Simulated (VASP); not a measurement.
# VSi7O16 (a cell with a defect) in VASP: electric field gradients with RPBE

Aim: the electric field gradients of VSi7O16 (a cell with a defect) with RPBE.

All numbers are computed with VASP 6.6.1; they aren't measurements. Logs are shortened: lines on timing, memory, paths and dates and some standing lists are left out, and cuts for length are marked.

### 1 The cell of the first run

The cell holds a defect, 24 atoms: a = 8.562 Å, b = 8.562 Å, c = 7.046 Å, α = 65.70°, β = 65.70°, γ = 48.59°.

### 2 Electric field gradients, RPBE

File INCAR:

```
  PREC = Accurate
  ENCUT = 520
  EDIFF = 1E-8
  ISMEAR = -1
  SIGMA = 0.01
  LREAL = False
  LASPH = True
  NELM = 120
  ALGO = Normal
  ISIF = 2
  LWAVE = False
  LCHARG = False
  GGA = RP
  LEFG = True
  NELECT = 136.0
  NBANDS = 86
  GGA_COMPAT = False
```

File KPOINTS:

```
Automatic mesh
0
Gamma
  4 4 4
```

File POSCAR:

```
VSi7O16
1.0
    0.0000000000      4.9820000000      6.9630000000
    4.9820000000      0.0000000000      6.9630000000
    4.9820000000      4.9820000000      0.0000000000
V Si O
1 7 16
Direct
    0.0000000000      0.0000000000      0.2989700000
    0.5000000000      0.5000000000      0.7989700000
    0.4239700000      0.8260300000      0.3750000000
    0.9239700000      0.3260300000      0.8750000000
    0.2500000000      0.2500000000      0.4510300000
    0.7500000000      0.7500000000      0.9510300000
    0.0760300000      0.6739700000      0.1250000000
    0.5760300000      0.1739700000      0.6250000000
    0.0208550000      0.1572750000      0.0826150000
    0.5208550000      0.6572750000      0.5826150000
    0.3857450000      0.0423850000      0.3541450000
    0.8857450000      0.5423850000      0.8541450000
    0.4072750000      0.2708550000      0.4892550000
    0.9072750000      0.7708550000      0.9892550000
    0.2923850000      0.6357450000      0.9677250000
    0.7923850000      0.1357450000      0.4677250000
    0.1142550000      0.4576150000      0.2822750000
    0.6142550000      0.9576150000      0.7822750000
    0.0927250000      0.2291450000      0.6673850000
    0.5927250000      0.7291450000      0.1673850000
    0.2076150000      0.8642550000      0.3958550000
    0.7076150000      0.3642550000      0.8958550000
    0.4791450000      0.3427250000      0.7607450000
    0.9791450000      0.8427250000      0.2607450000
```

Potentials or basis: VASP PAW PBE potentials, release 64 (V_sv, Si, O).

Command:

```sh
$ cat potpaw_PBE.64/V_sv/POTCAR potpaw_PBE.64/Si/POTCAR potpaw_PBE.64/O/POTCAR > POTCAR
$ mpirun -np 1 vasp_std > vasp.out
```

OUTCAR:

```text
PREC = Accurate
   ENCUT = 520
   EDIFF = 1E-8
   ISMEAR = -1
   LREAL = False
   LASPH = True
   NELM = 120
   ISIF = 2
   GGA = RP
   NELECT = 136.0

 ion  position               nearest neighbor table
   1  0.000  0.000  0.299-  24 1.60   9 1.60  21 1.61  16 1.61
   2  0.500  0.500  0.799-  23 1.60  10 1.60  22 1.61  15 1.61   3 3.08   4 3.08   7 3.08   8 3.08

   3  0.424  0.826  0.375-  11 1.60  21 1.60  20 1.61  10 1.61   5 3.08   6 3.08   2 3.08
   4  0.924  0.326  0.875-  12 1.60  22 1.60  19 1.61   9 1.61   5 3.08   6 3.08   2 3.08
   5  0.250  0.250  0.451-  13 1.60  19 1.60  11 1.61  17 1.61   3 3.08   4 3.08   7 3.08   8 3.08
[... 7 lines left out ...]
  11  0.386  0.042  0.354-   3 1.60   5 1.61
  12  0.886  0.542  0.854-   4 1.60   6 1.61
  13  0.407  0.271  0.489-   5 1.60   8 1.61
  14  0.907  0.771  0.989-   6 1.60   7 1.61
[... 8 lines left out ...]
  23  0.479  0.343  0.761-   2 1.60   8 1.61
  24  0.979  0.843  0.261-   1 1.60   7 1.61

  LATTYP: Found a body centered tetragonal cell.
 ALAT       =     7.0456119677
 C/A-ratio  =     1.9765493847

  Lattice vectors:

 A1 = (  -4.9820000000,   0.0000000000,   6.9630000000)
 A2 = (   4.9820000000,   0.0000000000,   6.9630000000)
 A3 = (   0.0000000000,   4.9820000000,  -6.9630000000)

Analysis of symmetry for initial positions (statically):
=====================================================================
 Subroutine PRICEL returns:
 Original cell was already a primitive cell.

 Routine SETGRP: Setting up the symmetry group for a
 body centered tetragonal supercell.

 Subroutine GETGRP returns: Found  2 space group operations
 (whereof  2 operations were pure point group operations)
 out of a pool of 16 trial point group operations.

The static configuration has the point symmetry C_2 .

Analysis of symmetry for dynamics (positions and initial velocities):
=====================================================================
 Subroutine PRICEL returns:
 Original cell was already a primitive cell.

 Routine SETGRP: Setting up the symmetry group for a
 body centered tetragonal supercell.

 Subroutine GETGRP returns: Found  2 space group operations
 (whereof  2 operations were pure point group operations)
 out of a pool of 16 trial point group operations.

The dynamic configuration has the point symmetry C_2 .

 Subroutine INISYM returns: Found  2 space group operations
 (whereof  2 operations are pure point group operations),
 and found     1 'primitive' translations

----------------------------------------------------------------------------------------

                                     Primitive cell

  volume of cell :     345.6478

  direct lattice vectors                    reciprocal lattice vectors
     0.000000000  4.982000000  6.963000000    -0.100361301  0.100361301  0.071808129
     4.982000000  0.000000000  6.963000000     0.100361301 -0.100361301  0.071808129
     4.982000000  4.982000000  0.000000000     0.100361301  0.100361301 -0.071808129

  length of vectors
     8.561757588  8.561757588  7.045611968     0.159063474  0.159063474  0.159063474

  position of ions in fractional coordinates (direct lattice)
     0.000000000  0.000000000  0.298970000
     0.500000000  0.500000000  0.798970000
     0.423970000  0.826030000  0.375000000
     0.923970000  0.326030000  0.875000000
     0.250000000  0.250000000  0.451030000
     0.750000000  0.750000000  0.951030000
[... 16 lines left out ...]
     0.479145000  0.342725000  0.760745000
     0.979145000  0.842725000  0.260745000

  ion indices of the primitive-cell ions
   primitive index   ion index
                 1           1
                 2           2
                 3           3
                 4           4
                 5           5
                 6           6
[... 16 lines left out ...]
                23          23
                24          24

----------------------------------------------------------------------------------------

 KPOINTS: Automatic mesh

Automatic generation of k-mesh.
[... 70 lines left out ...]
   NFREE  =      0    steps in history (QN), initial steepest desc. (CG)
   ISIF   =      2    stress and relaxation
   ISYM   =      2    0-nonsym 1-usesym 2-fastsym
   POTIM  = 0.5000    time-step for ionic-motion
   TEBEG  =    0.0;   TEEND  =   0.0 temperature during run
   PSTRESS=    0.0 pullay stress
   NELECT =     136.0000    total number of electrons
   NUPDOWN=      -1.0000    fix difference up-down
   EMIN   =  10.00;   EMAX   =-10.00  energy-range for DOS
   EFERMI =   0.00;   METHOD = LEGACY
   ISMEAR =    -1;   SIGMA  =   0.01  broadening in eV -4-tet -1-fermi 0-gaus
   EFERMI_NEDOS =   21; number of points for ismear=-14 and -15
   IALGO  =     38    algorithm
   IMIX   =      4    mixing-type and parameters
     AMIX     =   0.40;   BMIX     =  1.00
     AMIX_MAG =   1.60;   BMIX_MAG =  1.00
  volume/ion in A,a.u.               =      14.40        97.19
  Fermi-wavevector in a.u.,A,eV,Ry     =   1.199619  2.266950 19.579937  1.439085
  Thomas-Fermi vector in A             =   2.335476
   LORBIT       =      0    0 simple, 1 ext, 2 COOP (PROOUT), +10 PAW based schemes
   GGA     = RP    functional components
   LHFCALC =     F    Hartree Fock is set to
   AEXX    =    0.0000 exact exchange contribution
   IVDW    =     0    specifies the selected vdW correction
   LEPSILON=     F    determine dielectric tensor
   LRPA    =     F    only Hartree local field effects (RPA)
 non-spin polarized calculation
  energy-cutoff  :      520.00
  volume of cell :      345.65
 maximum number of plane-waves:      9350
   NGX = 31   NGY = 31   NGZ = 27

 number of electron     136.0000020 magnetization

 Free energy of the ion-electron system (eV)
  ---------------------------------------------------
  ext. energy  EPLUGINS =         0.00000000
  ---------------------------------------------------
  free energy    TOTEN  =      -184.73973660 eV

  energy without entropy =     -184.73973660  energy(sigma->0) =     -184.73973660

 E-fermi :   0.5580     XC(G=0):  -8.0816

 val. band max:        0.2919106453   @ k =   0.0000   0.0000   0.0000
 cond. band min:       3.3352896396   @ k =   0.5000   0.5000   0.0000
 fundamental gap:      3.0433789944
 Fermi energy:         0.5579828441

 k-point     1 :       0.0000    0.0000    0.0000
  band No.  band energies     occupation
      1     -64.4995      2.00000
      2     -38.6292      2.00000
      3     -38.5481      2.00000
      4     -38.5377      2.00000
      5     -19.2421      2.00000
      6     -18.6062      2.00000
[... 1981 lines left out ...]
     79       9.8001      0.00000
     80       9.8814      0.00000
 [bands above 80 left out]

------------------------ aborting loop because EDIFF is reached ----------------------------------------

  FORCE on cell =-STRESS in cart. coord.  units (eV):
  Direction    XX          YY          ZZ          XY          YZ          ZX
  --------------------------------------------------------------------------------------
  -------------------------------------------------------------------------------------
  Total       24.0426919     24.0426919     25.2303761     -0.0144697      0.6728609     -0.6728716
  in kB      111.4448071    111.4448071    116.9500657     -0.0670712      3.1189041     -3.1189536
  external PRESSURE =     113.2798933 kB  Pullay stress =       0.0000000 kB

 VOLUME and BASIS-vectors are now :
 -----------------------------------------------------------------------------
  energy-cutoff  :      520.00
  volume of cell :      345.65
      direct lattice vectors                 reciprocal lattice vectors
     0.000000000  4.982000000  6.963000000    -0.100361301  0.100361301  0.071808129
     4.982000000  0.000000000  6.963000000     0.100361301 -0.100361301  0.071808129
     4.982000000  4.982000000  0.000000000     0.100361301  0.100361301 -0.071808129

 POSITION                                       TOTAL-FORCE (eV/Angst)
 -----------------------------------------------------------------------------------
      1.48947      1.48947      0.00000         0.250126      0.250126      0.000000
      6.47147      6.47147      6.96300         0.166505      0.166505      0.000000
      5.98353      3.98047      8.70375        -0.581264      1.939674      1.918456
      5.98353      8.96247      8.70375        -0.473539     -2.389824      1.138020
      3.49253      3.49253      3.48150        -0.102741     -0.082292      0.038700
      8.47453      8.47453     10.44450        -0.082292     -0.102741     -0.038700
[... 16 lines left out ...]
      5.49749      6.17713      5.72268        -0.167559     -0.097368     -0.375487
      5.49749      6.17713     12.68568        -1.624863     -0.842471     -3.476426
 -----------------------------------------------------------------------------------
    total drift:                                0.000192      0.000095     -0.000032

  FREE ENERGIE OF THE ION-ELECTRON SYSTEM (eV)
  ---------------------------------------------------
  free  energy   TOTEN  =      -184.7397365965 eV

  energy  without entropy=     -184.7397365965  energy(sigma->0) =     -184.73973660

 Electric field gradients (V/A^2)
---------------------------------------------------------------------
 ion       V_xx      V_yy      V_zz      V_xy      V_xz      V_yz
---------------------------------------------------------------------
   1       1.016     1.017    -2.033     0.379    -0.688     0.691
   2       0.817     0.817    -1.634    -0.579     0.631    -0.632
   3      -2.436     3.427    -0.991    -1.563     0.544     8.375
   4      -3.295     5.592    -2.297     1.625     0.737    -4.747
   5       0.826     0.472    -1.298     0.157    -1.801     2.201
   6       0.472     0.826    -1.298     0.157    -2.202     1.800
[... 16 lines left out ...]
  23      48.475   -49.618     1.143    16.424    53.459    13.357
  24      28.726   -27.688    -1.038     9.837    26.265     4.719
---------------------------------------------------------------------

 Electric field gradients after diagonalization (V/A^2)
 (convention: |V_zz| > |V_xx| > |V_yy|)
----------------------------------------------------------------------
 ion       V_xx      V_yy      V_zz     asymmetry (V_yy - V_xx)/ V_zz
----------------------------------------------------------------------
   1       1.396     0.956    -2.352       0.187
   2       1.640     0.238    -1.878       0.747
   3      -7.804    -2.142     9.947       0.569
   4      -5.431    -2.509     7.940       0.368
   5       2.565     0.832    -3.398       0.510
   6       2.566     0.832    -3.398       0.510
[... 16 lines left out ...]
  23     -53.123   -33.405    86.528       0.228
  24     -29.358   -16.287    45.645       0.286
----------------------------------------------------------------------

           NMR quadrupolar parameters

 Cq : quadrupolar parameter    Cq=e*Q*V_zz/h
 eta: asymmetry parameters     (V_yy - V_xx)/ V_zz
 Q  : nuclear electric quadrupole moment in mb (millibarn)
----------------------------------------------------------------------
 ion       Cq(MHz)       eta       Q (mb)
----------------------------------------------------------------------
   1      -0.006       0.187       1.000
   2      -0.005       0.747       1.000
   3       0.024       0.569       1.000
   4       0.019       0.368       1.000
   5      -0.008       0.510       1.000
   6      -0.008       0.510       1.000
[... 16 lines left out ...]
  23       0.209       0.228       1.000
  24       0.110       0.286       1.000
----------------------------------------------------------------------
```

Wall time 49 min (1 thread of Intel Xeon 8259CL, shared host); peak memory 0.85 GiB.

Results:

```
Free energy                             : -184.7397 eV
Largest force                           : 3.929 eV/Å
Largest electric field gradient by atom : V -2.4; Si -1.9, +9.9, +7.9, -3.4 (each value once); O +45.6, +86.5, +87.3, +87.6, +89.7, +89.6, +91.2, +49.5 (each value once) V/Å²
```

Forces in eV/Å, atoms in the order of the input:
```
V    0.250  0.250  0.000
Si   0.167  0.167  0.000
Si  -0.581  1.940  1.918
Si  -0.474 -2.390  1.138
Si  -0.103 -0.082  0.039
Si  -0.082 -0.103 -0.039
Si  -2.390 -0.474 -1.138
Si   1.940 -0.581 -1.918
O   -0.842 -1.625  3.476
O   -0.097 -0.168  0.375
O   -0.321 -0.269  0.073
O   -0.282  0.188  0.251
O   -0.055  0.135  0.858
O    0.340  0.073  0.753
O    0.741  0.052  0.384
O    3.733 -0.328 -0.124
O    0.188 -0.282 -0.251
O   -0.269 -0.321 -0.073
O    0.073  0.340 -0.753
O    0.135 -0.055 -0.858
O   -0.328  3.733  0.124
O    0.052  0.741 -0.384
O   -0.168 -0.097 -0.375
O   -1.625 -0.842 -3.476
```

Levels at points of the mesh, in eV from the Fermi level:
| k point | band 65 | band 66 | band 67 | band 68 | band 69 | band 70 | band 71 | band 72 |
| --- | --- | --- | --- | --- | --- | --- | --- | --- |
| (0.00, 0.00, 0.00) | -0.89 | -0.50 | -0.49 | -0.27 | 2.79 | 2.95 | 4.47 | 4.60 |
| (0.50, 0.00, 0.00) | -0.80 | -0.72 | -0.62 | -0.35 | 2.79 | 2.95 | 4.45 | 4.62 |
| (0.00, 0.00, 0.50) | -0.75 | -0.69 | -0.61 | -0.40 | 2.78 | 2.95 | 4.44 | 4.62 |
| (0.00, 0.50, 0.00) | -0.76 | -0.65 | -0.61 | -0.44 | 2.80 | 2.96 | 4.46 | 4.62 |
| (0.50, 0.50, 0.00) | -0.77 | -0.70 | -0.61 | -0.56 | 2.78 | 2.96 | 4.44 | 4.61 |
| (0.50, 0.00, 0.50) | -0.78 | -0.65 | -0.46 | -0.38 | 2.79 | 2.96 | 4.44 | 4.62 |

Electric field gradients, principal values (V/Å²):
| atom | least | middle | greatest (by size) |
| --- | --- | --- | --- |
| 1 V | 0.956 | 1.396 | -2.352 |
| 2 Si | 0.238 | 1.640 | -1.878 |
| 3 Si | -2.142 | -7.804 | 9.947 |
| 4 Si | -2.509 | -5.431 | 7.940 |
| 5 Si | 0.832 | 2.565 | -3.398 |
| 6 Si | 0.832 | 2.566 | -3.398 |
| 7 Si | -2.509 | -5.431 | 7.939 |
| 8 Si | -2.142 | -7.805 | 9.947 |
| 9 O | -16.283 | -29.359 | 45.642 |
| 10 O | -33.402 | -53.121 | 86.522 |
| 11 O | -34.914 | -52.415 | 87.329 |
| 12 O | -36.670 | -50.970 | 87.640 |
| 13 O | -40.342 | -49.389 | 89.730 |
| 14 O | -39.582 | -49.989 | 89.571 |
| 15 O | -39.137 | -52.041 | 91.178 |
| 16 O | -21.117 | -28.348 | 49.465 |
| 17 O | -36.664 | -50.974 | 87.637 |
| 18 O | -34.912 | -52.414 | 87.326 |
| 19 O | -39.578 | -49.987 | 89.565 |
| 20 O | -40.338 | -49.386 | 89.724 |
| 21 O | -21.120 | -28.348 | 49.468 |
| 22 O | -39.142 | -52.039 | 91.181 |
| 23 O | -33.405 | -53.123 | 86.528 |
| 24 O | -16.287 | -29.358 | 45.645 |

Caveat: the cell carries a net charge on a neutralising background, which shifts energy and pressure; the cell is charged against a uniform background, so pressure and absolute levels hang on convention; without QUAD_EFG the Cq values of the log hold for a quadrupole moment of 1 mb, not for the nuclei; the PAW data sets were made with another functional, which shifts forces and pressure a little.
